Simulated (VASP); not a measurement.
A run of VASP 6.6.1 is set up as follows.

INCAR

```
  PREC = Accurate
  ENCUT = 600
  EDIFF = 1E-7
  ISMEAR = -1
  SIGMA = 0.05
  LREAL = False
  LASPH = True
  NELM = 120
  ALGO = Normal
  ISIF = 3
  LWAVE = False
  LCHARG = False
  IBRION = 2
  NSW = 50
  EDIFFG = -0.01
  GGA_COMPAT = False
  NELMIN = 4
```

Contents of KPOINTS:

```
regular mesh
0
Gamma
  9 9 9
```

Contents of POSCAR:

```
Os
1.0
    0.0000000000      1.9450000000      1.9450000000
    1.9450000000      0.0000000000      1.9450000000
    1.9450000000      1.9450000000      0.0000000000
Os
1
Direct
    0.0000000000      0.0000000000      0.0000000000
```

Potentials or basis: VASP PAW LDA potentials, release 64 (Os).

Command:

```sh
$ cat potpaw_LDA.64/Os/POTCAR > POTCAR
$ mpirun -np 1 vasp_std > vasp.out
```

Task: Estimate the space group after relaxing (to 0.1 Å).

Result: Fm-3m (No. 225).

Task: Predict the relaxed cell.

Result: a = 2.691 Å, b = 2.691 Å, c = 2.691 Å, α = 60.00°, β = 60.00°, γ = 60.00°.

Task: What does it give for the relaxed volume?

Result: 13.78 Å³/atom.

Task: What does it give for the band gap on the k mesh?

Result: Zero (bands 4 and 5 overlap by 3.68 eV).

Final structure:
```yaml
crystal:
  lattice:
    - [0.00000, 1.90270, 1.90270]
    - [1.90270, 0.00000, 1.90270]
    - [1.90270, 1.90270, 0.00000]
  atoms:
    - { symbol: Os, position: [0.00000, 0.00000, 0.00000] }
```

Caveat: spin-orbit coupling is left out, which moves the levels of the heavy elements. Zero-point motion and thermal expansion aren't in these numbers.

Timing: the LDA cell relaxation behind this needed 27 s of wall time on one MPI rank of Intel Xeon 8259CL. The host was shared, so the time is rough.
